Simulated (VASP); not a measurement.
Write the native input for VASP 6.6.1 that does the following.

```yaml
Task: single point
Functional: LDA
Potentials_or_basis: VASP PAW LDA potentials, release 64 (Ni, H)
Cutoff: 520 eV
k_mesh: 10 × 10 × 5
Occupations: fermi-dirac, width 0.05 eV
Spin: collinear spin, ferromagnetic start
Starting_moments: "[1.5, 1.5, 0.0] μB"
Dipole_correction: no
Further_INCAR_settings: ALGO = Normal; EDIFF = 1e-06; NBANDS = 22
```

The structure of Ni2H lies in POSCAR:

```
Ni2H
1.0
    2.6430000000      0.0000000000      0.0000000000
   -1.3215000000      2.2889051422      0.0000000000
    0.0000000000      0.0000000000      4.3080000000
Ni H
2 1
Direct
    0.3296813197      0.6689553007      0.2657805331
    0.6621413891      0.3347897756      0.7544335502
   -0.0039693188      0.0015056237      0.0085568267
```

These files were run (other wordings do the same):

INCAR

```
SYSTEM = Ni2H
PREC = Accurate ; ENCUT = 520
EDIFF = 1E-6 ; ISMEAR = -1
SIGMA = 0.05 ; LREAL = .FALSE.
LASPH = .TRUE. ; NELM = 150
ALGO = Normal ; ISIF = 2
LWAVE = .FALSE. ; LCHARG = .TRUE.
ISPIN = 2 ; MAGMOM = 1.5 1.5 0
LORBIT = 11 ; LMAXMIX = 4
GGA = CA ; LELF = .TRUE.
LVHAR = .TRUE. ; NBANDS = 22
```

KPOINTS

```
Automatic mesh
0
G
  10 10 5
  0 0 0
```

Potentials or basis: VASP PAW LDA potentials, release 64 (Ni, H).

The run is started by

```bash
$ cat potpaw_LDA.64/Ni/POTCAR potpaw_LDA.64/H/POTCAR > POTCAR
$ mpirun -np 1 vasp_std > vasp.out
```

Results of the run:

```yaml
Pressure: -27.3 GPa
Largest_force: 0.007 eV/Å
Net_moment: 0.42 μB per cell
Site_moments: Ni +0.22, +0.21; H -0.00 μB
Valence_electrons_inside_the_program's_atomic_spheres: Ni 9.22; H 0.50
```

Wall time 3.7 min on 1 thread of Intel(R) Xeon(R) Platinum 8259CL CPU @ 2.50GHz (Skylake/Cascade Lake) (shared host), peak memory 0.29 GiB.
